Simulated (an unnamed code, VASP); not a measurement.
**Two plane-wave programs on Na6PS3**

```
CELL_PARAMETERS angstrom
-5.27367 5.27367 5.27367
5.27367 -5.27367 5.27367
5.27367 5.27367 -5.27367
ATOMIC_POSITIONS crystal
Na 0.00000 0.25891 0.25891
Na 0.00000 0.74109 0.74109
Na 0.25891 0.00000 0.25891
Na 0.74109 0.00000 0.74109
Na 0.25891 0.25891 0.00000
Na 0.74109 0.74109 0.00000
P 0.00000 0.00000 0.00000
S 0.00000 0.50000 0.50000
S 0.50000 0.00000 0.50000
S 0.50000 0.50000 0.00000
```

Alike in both runs: task relaxation of cell and atoms; functional PBE; k mesh 6 × 6 × 6; occupations gaussian, width 0.1 eV; no spin polarisation.

|  | VASP | unnamed code |
| --- | --- | --- |
| version | VASP 6.6.1 | unnamed code |
| potentials or method | VASP PAW PBE potentials, release 64 (Na_pv, P, S) | scalar-relativistic, plane waves, PAW |
| plane-wave cutoff (eV) | 600 | 420 |
| valence electrons in the cell | 65 | 77 |

|  | VASP | unnamed code | unnamed code less VASP |
| --- | --- | --- | --- |
| gap on the k mesh at the Fermi level, each at its own relaxed structure (eV) | none | none | - |
| relaxed volume (Å³/atom) | 60.95 | 60.89 | -0.060 |
| relaxed length of the cell vector where the two differ most in proportion (Å) | 9.251 | 9.248 | -0.0030 |

A gap of «none» marks a metal or a gap that the smearing closes. VASP's potentials hold 65 valence electrons a cell and the unnamed code's 77, so a difference there can come from the potentials and not from the codes.

Time and hardware:

|  | VASP | unnamed code |
| --- | --- | --- |
| wall time | not given | 46 s |
| run on | 1 core | 1 thread |
| processor | Intel Xeon 6975P-C (Granite Rapids) | AMD EPYC 9R45 (Zen 5) |
| launch command | `mpirun -np 1 vasp_std > vasp.out` | `dft run input.yaml --threads 1 --pin off --max-ram 2560MiB --backend cpu --events-out ev --progress --plain --runs-dir out` |

Each time is that of a single run on a shared host, so it is rough. The unnamed code's time covers its whole relaxation, of 5 steps. The unnamed code was a development build.
